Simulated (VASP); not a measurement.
Write the native input for VASP 6.6.1 that does the following.

```yaml
Task: single point
Functional: PBEsol
Potentials_or_basis: VASP PAW PBE potentials, release 64 (Te)
Cutoff: 500 eV
k_mesh: 12 × 12 × 8
Occupations: gaussian, width 0.1 eV
Spin: no spin polarisation
Dipole_correction: no
Further_INCAR_settings: ALGO = Normal; EDIFF = 1e-06; NBANDS = 16
```

The structure of Te lies in POSCAR:

```
Te
1.0
    4.3175250796      0.0000000000      0.0000000000
   -2.1587625398      3.7390864004      0.0000000000
    0.0000000000      0.0000000000      5.9554599623
Te
3
Direct
    0.2840011586      0.0000000000      0.3333333333
    0.0000000000      0.2840011586      0.6666666667
    0.7159988414      0.7159988414      0.0000000000
```

These files were run (other wordings do the same):

INCAR

```
ALGO = Normal
EDIFF = 1E-6
ENCUT = 500
GGA = PS
GGA_COMPAT = False
ISIF = 2
ISMEAR = 0
LASPH = True
LCHARG = False
LREAL = False
LWAVE = False
NBANDS = 16
NELM = 120
PREC = Accurate
SIGMA = 0.1
```

KPOINTS

```
k-points
0
Gamma
  12 12 8
```

Potentials or basis: VASP PAW PBE potentials, release 64 (Te).

Command:

```console
$ cat potpaw_PBE.64/Te/POTCAR > POTCAR
$ mpirun -np 1 vasp_std > vasp.out
```

Results of the run:

| Item | Value |
| --- | --- |
| Pressure | 0.1 GPa |
| Largest force | 0.017 eV/Å |
| Band gap on the k mesh | zero (filled and empty bands touch) |

Caveat: the PAW data sets were made with another functional, which shifts forces and pressure a little; spin-orbit coupling is left out, which moves the levels of the heavy elements.

Run time: 2.1 min on 1 thread of Intel(R) Xeon(R) Processor (Emerald Rapids), on a shared host, peak memory 0.31 GiB.
